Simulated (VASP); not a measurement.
# Ti3C2 (R-3m) in VASP: single point with PBE

Aim: the single point of Ti3C2 with PBE.

All numbers are computed with VASP 6.6.1; they aren't measurements. Logs are shortened: lines on timing, memory, paths and dates and some standing lists are left out, and cuts for length are marked.

## 1. The cell of the first run

Symmetry: R-3m, No. 166, trigonal system. Conventional cell: a = 4.317 Å, b = 4.317 Å, c = 13.736 Å, α = 90.00°, β = 90.00°, γ = 120.00°. Ti (site symmetry 3m) has 7 Ti at 2.61 to 3.18 Å and 7 C at 2.64 to 3.04 Å within 3.4 Å. Within 3.5 Å of Ti (site symmetry -3m) lie 6 Ti at 2.68 Å and 8 C at 2.73 to 3.10 Å. C (site symmetry 3m) has 11 Ti at 2.64 to 3.10 Å and 3 C at 2.64 Å within 3.5 Å.

The cell was generated, and may not be a known phase.

## 2. Single point, PBE

The input, INCAR:

```
SYSTEM = Ti3C2
  PREC = Accurate
  ENCUT = 520
  EDIFF = 1E-7
  ISMEAR = 0
  SIGMA = 0.1
  LREAL = .False.
  LASPH = .True.
  NELM = 80
  ALGO = Normal
  ISIF = 2
  LWAVE = .False.
  LCHARG = .False.
  GGA = PE
  NBANDS = 30
```

The input, KPOINTS:

```
Automatic mesh
0
Gamma
  6 6 6
  0 0 0
```

The input, POSCAR:

```
Ti3C2
1.0
    2.1583897800      1.2461469200      4.5787333900
   -2.1583897800      1.2461469200      4.5787333900
    0.0000000000     -2.4922938400      4.5787333900
Ti C
3 2
Direct
    0.4050000000      0.4050000000      0.4050000000
    0.5950000000      0.5950000000      0.5950000000
    0.0000000000      0.0000000000      0.0000000000
    0.8012999900      0.8012999900      0.8012999900
    0.1987000100      0.1987000100      0.1987000100
```

Potentials or basis: VASP PAW PBE potentials, release 64 (Ti_sv, C).

The run is started by

```console
$ cat potpaw_PBE.64/Ti_sv/POTCAR potpaw_PBE.64/C/POTCAR > POTCAR
$ mpirun -np 1 vasp_std > vasp.out
```

OUTCAR:

```text
SYSTEM = Ti3C2
   PREC = Accurate
   ENCUT = 520
   EDIFF = 1E-7
   ISMEAR = 0
   LREAL = .False.
   LASPH = .True.
   NELM = 80
   ISIF = 2
   GGA = PE

 ion  position               nearest neighbor table
   1  0.405  0.405  0.405-   2 2.61   3 2.68   3 2.68   3 2.68
   2  0.595  0.595  0.595-   1 2.61   3 2.68   3 2.68   3 2.68
   3  0.000  0.000  0.000-   2 2.68   1 2.68   2 2.68   2 2.68   1 2.68   1 2.68
   4  0.801  0.801  0.801-
   5  0.199  0.199  0.199-

  LATTYP: Found a trigonal (rhomboedric) cell.
 ALAT       =     5.2130919851
 COS(alpha) =     0.6571540914

  Lattice vectors:

 A1 = (   2.1583897800,   1.2461469200,   4.5787333900)
 A2 = (  -2.1583897800,   1.2461469200,   4.5787333900)
 A3 = (   0.0000000000,  -2.4922938400,   4.5787333900)

Analysis of symmetry for initial positions (statically):
=====================================================================
 Subroutine PRICEL returns:
 Original cell was already a primitive cell.

 Routine SETGRP: Setting up the symmetry group for a
 trigonal (rhombohedral) supercell.

 Subroutine GETGRP returns: Found 12 space group operations
 (whereof 12 operations were pure point group operations)
 out of a pool of 12 trial point group operations.

The static configuration has the point symmetry D_3d.

Analysis of symmetry for dynamics (positions and initial velocities):
=====================================================================
 Subroutine PRICEL returns:
 Original cell was already a primitive cell.

 Routine SETGRP: Setting up the symmetry group for a
 trigonal (rhombohedral) supercell.

 Subroutine GETGRP returns: Found 12 space group operations
 (whereof 12 operations were pure point group operations)
 out of a pool of 12 trial point group operations.

The dynamic configuration has the point symmetry D_3d.

 Subroutine INISYM returns: Found 12 space group operations
 (whereof 12 operations are pure point group operations),
 and found     1 'primitive' translations

----------------------------------------------------------------------------------------

                                     Primitive cell

  volume of cell :      73.8917

[... 91 lines left out ...]
   LASPH  =      T    aspherical Exc in radial PAW
   ENCUT  =  520.0 eV  38.22 Ry    6.18 a.u.   9.69  9.69  9.69*2*pi/ulx,y,z
   NELM   =     80;   NELMIN=  2; NELMDL= -5     # of ELM steps
   EDIFF  = 0.1E-06   stopping-criterion for ELM
   LREAL  =      F    real-space projection
   EDIFFG = 0.1E-05   stopping-criterion for IOM
   NSW    =      0    number of steps for IOM
   IBRION =     -1    ionic relax: 0-MD 1-quasi-New 2-CG
   NFREE  =      0    steps in history (QN), initial steepest desc. (CG)
   ISIF   =      2    stress and relaxation
   ISYM   =      2    0-nonsym 1-usesym 2-fastsym
   POTIM  = 0.5000    time-step for ionic-motion
   TEBEG  =    0.0;   TEEND  =   0.0 temperature during run
   PSTRESS=    0.0 pullay stress
   NELECT =      44.0000    total number of electrons
   NUPDOWN=      -1.0000    fix difference up-down
   EMIN   =  10.00;   EMAX   =-10.00  energy-range for DOS
   EFERMI =   0.00;   METHOD = LEGACY
   ISMEAR =     0;   SIGMA  =   0.10  broadening in eV -4-tet -1-fermi 0-gaus
   EFERMI_NEDOS =   21; number of points for ismear=-14 and -15
   IALGO  =     38    algorithm
   IMIX   =      4    mixing-type and parameters
     AMIX     =   0.40;   BMIX     =  1.00
     AMIX_MAG =   1.60;   BMIX_MAG =  1.00
  volume/ion in A,a.u.               =      14.78        99.73
  Fermi-wavevector in a.u.,A,eV,Ry     =   1.377296  2.602711 25.809477  1.896943
  Thomas-Fermi vector in A             =   2.502462
   LORBIT       =      0    0 simple, 1 ext, 2 COOP (PROOUT), +10 PAW based schemes
   GGA     = PE    functional components
   LHFCALC =     F    Hartree Fock is set to
   AEXX    =    0.0000 exact exchange contribution
   IVDW    =     0    specifies the selected vdW correction
   LEPSILON=     F    determine dielectric tensor
   LRPA    =     F    only Hartree local field effects (RPA)
 non-spin polarized calculation
 Gauss-broadening in eV      SIGMA  =   0.10
  energy-cutoff  :      520.00
  volume of cell :       73.89
 maximum number of plane-waves:      2001
   NGX = 19   NGY = 19   NGZ = 19

 number of electron      44.0000003 magnetization

 Free energy of the ion-electron system (eV)
  ---------------------------------------------------
  ext. energy  EPLUGINS =         0.00000000
  ---------------------------------------------------
  free energy    TOTEN  =       -34.19842470 eV

  energy without entropy =      -34.15212432  energy(sigma->0) =      -34.17527451

 E-fermi :   6.7426     XC(G=0): -11.2110

 val. band max:        6.7330468563   @ k =   0.5000   0.3333   0.0000
 cond. band min:       6.7607250454   @ k =   0.5000   0.5000   0.3333
 fundamental gap:      0.0276781891
 Fermi energy:         6.7426234192

 k-point     1 :       0.0000    0.0000    0.0000
  band No.  band energies     occupation
      1     -50.1357      2.00000
      2     -50.0154      2.00000
      3     -49.7506      2.00000
      4     -26.6371      2.00000
      5     -26.4710      2.00000
      6     -26.4710      2.00000
[... 781 lines left out ...]
     29       9.1026      0.00000
     30       9.2671      0.00000

 [... further k-points ...]

------------------------ aborting loop because EDIFF is reached ----------------------------------------

  FORCE on cell =-STRESS in cart. coord.  units (eV):
  Direction    XX          YY          ZZ          XY          YZ          ZX
  --------------------------------------------------------------------------------------
  -------------------------------------------------------------------------------------
  Total       -6.4722642     -6.4722642    -16.1488542      0.0000000      0.0000000      0.0000000
  in kB     -140.3366453   -140.3366452   -350.1519625      0.0000000      0.0000000      0.0000000
  external PRESSURE =    -210.2750843 kB  Pullay stress =       0.0000000 kB

 VOLUME and BASIS-vectors are now :
 -----------------------------------------------------------------------------
  energy-cutoff  :      520.00
  volume of cell :       73.89
      direct lattice vectors                 reciprocal lattice vectors
     2.158389780  1.246146920  4.578733390     0.231654173  0.133745599  0.072800337
    -2.158389780  1.246146920  4.578733390    -0.231654173  0.133745599  0.072800337
     0.000000000 -2.492293840  4.578733390     0.000000000 -0.267491199  0.072800337

 POSITION                                       TOTAL-FORCE (eV/Angst)
 -----------------------------------------------------------------------------------
      0.00000      0.00000      5.56316         0.000000      0.000000     -0.528049
      0.00000      0.00000      8.17304         0.000000     -0.000000      0.528049
      0.00000      0.00000      0.00000         0.000000     -0.000000     -0.000000
      0.00000      0.00000     11.00682         0.000000     -0.000000     -1.317594
      0.00000      0.00000      2.72938         0.000000     -0.000000      1.317594
 -----------------------------------------------------------------------------------
    total drift:                                0.000000     -0.000000      0.000000

  FREE ENERGIE OF THE ION-ELECTRON SYSTEM (eV)
  ---------------------------------------------------
  free  energy   TOTEN  =       -34.1984246987 eV

  energy  without entropy=      -34.1521243235  energy(sigma->0) =      -34.17527451
```

OSZICAR:

```text
N       E                     dE             d eps       ncg     rms          rms(c)
DAV:   1     0.527813669149E+03    0.52781E+03   -0.21970E+04  1920   0.171E+03
DAV:   2     0.271272208547E+02   -0.50069E+03   -0.48901E+03  1950   0.512E+02
[... 10 lines left out ...]
DAV:  13    -0.341984310512E+02    0.77036E-04   -0.18771E-03  2958   0.271E-01    0.565E-02
DAV:  14    -0.341984316773E+02   -0.62616E-06   -0.26582E-04  2858   0.123E-01    0.122E-02
DAV:  15    -0.341984266089E+02    0.50684E-05   -0.18111E-05  2694   0.344E-02    0.102E-02
DAV:  16    -0.341984248759E+02    0.17330E-05   -0.38041E-06  2826   0.169E-02    0.231E-03
DAV:  17    -0.341984245468E+02    0.32906E-06   -0.33958E-07  2196   0.509E-03    0.124E-03
DAV:  18    -0.341984247181E+02   -0.17128E-06   -0.16900E-07  1826   0.256E-03    0.553E-04
DAV:  19    -0.341984246987E+02    0.19370E-07   -0.21960E-08  1464   0.123E-03
   1 F= -.34198425E+02 E0= -.34175275E+02  d E =-.463004E-01
```

It took 2 min on 1 thread of AMD EPYC 7R13 (Zen 3), shared host; peak memory 0.23 GiB.

What came out:

```
Free energy            : -34.1984 eV
Pressure               : -21.0 GPa
Largest force          : 1.318 eV/Å
Band gap on the k mesh : zero (bands 22 and 23 overlap by 0.09 eV)
```

Forces in eV/Å, atoms in the order of the input:
```
Ti   0.000  0.000 -0.528
Ti   0.000  0.000  0.528
Ti   0.000  0.000  0.000
C    0.000  0.000 -1.318
C    0.000  0.000  1.318
```

Stress tensor (GPa, compression positive):
```
-14.03   0.00   0.00
  0.00 -14.03   0.00
  0.00   0.00 -35.02
```

Caveat: the stress differs along the axes, from -35 to -14 GPa; forces of over 1 eV/Å act on the atoms, so gaps and moduli don't describe the material at rest.

The gap in the log of VASP goes by the Fermi energy; the results here count the filled bands.